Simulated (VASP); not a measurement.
BN:

```
B N
1.0
     2.49134    0.00000    0.00000
    -1.24567    2.15756    0.00000
     0.00000    0.00000    4.00106
B N
2 2
Cartesian
  0.0000 0.0000 0.0000
  0.0000 0.0000 2.0005
  0.0000 1.4384 1.0003
  1.2457 0.7192 3.0008
```

Base run:

```yaml
Program: VASP 6.6.1
Functional: r2SCAN
Potentials_or_basis: VASP PAW PBE potentials, release 64 (B, N)
Cutoff: 660 eV
k_mesh: 9 × 9 × 4
Occupations: methfessel-paxton, width 0.001 eV
Spin: no spin polarisation
```

Its results: band gap on the k mesh 1.85 eV (least direct gap 5.88 eV); pressure 0.4 GPa.

Problem. The run is repeated on the same cell with these changes: functional from r2SCAN to PBEsol; cutoff from 660 eV to 600 eV; occupations from methfessel-paxton, width 0.001 eV to gaussian, width 0.01 eV. What comes out?

Solution. Band gap on the k mesh 1.62 eV (least direct gap 5.39 eV); pressure -2.2 GPa.

Caveats: the PAW data sets were made with another functional, which shifts forces and pressure a little.

A k mesh can miss the band edges.

Wall-clock times with 4 atoms in the input: PBEsol single point, 12 s; r2SCAN single point, 67 s. They ran on one MPI rank of Intel Xeon 8481C. Launch command: `mpirun -np 1 vasp_std > vasp.out`. This isn't a like-for-like benchmark. The hosts were shared, so the times are rough.
